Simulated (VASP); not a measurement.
A run of VASP 6.6.1 is set up as follows.

The input INCAR:

```
SYSTEM = ScTa3B
PREC     = Accurate       ! precision mode
ENCUT    = 500            ! plane-wave cutoff, eV
EDIFF    = 1E-6           ! SCF threshold, eV
ISMEAR   = 0              ! smearing method
SIGMA    = 0.1            ! smearing width, eV
LREAL    = .FALSE.        ! projectors in reciprocal space
LASPH    = .TRUE.         ! aspherical terms in the spheres
NELM     = 120            ! most SCF steps
ALGO     = Normal         ! electronic algorithm
ISIF     = 2              ! what is computed and relaxed
LWAVE    = .FALSE.        ! write WAVECAR
LCHARG   = .TRUE.         ! write CHGCAR
GGA      = PE             ! functional
LELF     = .TRUE.         ! ELF
LVHAR    = .TRUE.       
NBANDS   = 32             ! bands
GGA_COMPAT= .FALSE.
```

The input KPOINTS:

```
Automatic mesh
0
G
  8 8 8
  0 0 0
```

POSCAR

```
ScTa3B
1.0
    4.5422899244      0.0000000000      0.0000000000
    0.0000000000      4.5422899244      0.0000000000
    0.0000000000      0.0000000000      4.5422899244
Sc B Ta
1 1 3
Direct
    0.0000000000      0.0000000000      0.0000000000
    0.5000000000      0.5000000000      0.5000000000
    0.0000000000      0.5000000000      0.5000000000
    0.5000000000      0.5000000000      0.0000000000
    0.5000000000      0.0000000000      0.5000000000
```

Potentials or basis: VASP PAW PBE potentials, release 64 (Sc_sv, B, Ta_pv).

Run with:

```console
$ cat potpaw_PBE.64/Sc_sv/POTCAR potpaw_PBE.64/B/POTCAR potpaw_PBE.64/Ta_pv/POTCAR > POTCAR
$ mpirun -np 1 vasp_std > vasp.out
```

Q: Estimate the pressure.

A: -9.3 GPa.

Q: Predict the band gap on the k mesh.

A: Zero (an odd number of electrons rules out a gap without spin polarisation).

Caveat: the cell differs from its parent crystal (Pt replaced by Ta, lengths x 1.092, strained); the cell stands under tension; spin-orbit coupling is left out, which moves the levels of the heavy elements.

Time and hardware: the PBE single point behind this (5 atoms in its input) needed 88 s on one MPI rank of Intel Xeon 8481C. The host was shared with other jobs, which can slow a run.
